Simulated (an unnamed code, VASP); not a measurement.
## Two plane-wave programs on BeAl

```
Be Al
1.0
     3.80640    0.00000    0.00000
    -1.90320    3.29644    0.00000
     0.00000    0.00000    4.23333
Be Al
2 2
Cartesian
  0.0000 0.0000 0.0000
  0.0000 0.0000 2.1167
  0.0000 2.1976 1.0583
  1.9032 1.0988 3.1750
```

Change from the starting cell: species swapped into the CrTe type (P6_3/mmc, No. 194).

Alike in both runs: task relaxation of cell and atoms; functional PBE; k mesh 12 × 12 × 12; occupations gaussian, width 0.1 eV; no spin polarisation.

|  | VASP | unnamed code |
| --- | --- | --- |
| version | VASP 6.6.1 | unnamed code |
| potentials or method | VASP PAW PBE potentials, release 64 (Be, Al) | scalar-relativistic, plane waves, PAW |
| plane-wave cutoff (eV) | 600 | 420 |
| valence electrons in the cell | 10 | 10 |

```tsv
	VASP	unnamed code	unnamed code less VASP
gap on the k mesh at the Fermi level, each at its own relaxed structure (eV)	none	none	-
relaxed volume (Å³/atom)	13.32	13.31	-0.004
relaxed length of the cell vector where the two differ most in proportion (Å)	4.301	4.300	-0.0014
```

A gap of «none» marks a metal or a gap that the smearing closes.

How long it took:

- unnamed code: 22 s of wall time on 1 thread of an Arm Neoverse V1, started by `dft run input.yaml --threads 1 --pin off --max-ram 2560MiB --backend cpu --events-out ev --progress --plain --runs-dir out`.

Each run was timed once on a host shared with other jobs, which can slow it. The unnamed code's time covers its whole relaxation, of 5 steps. The unnamed code was a development build.
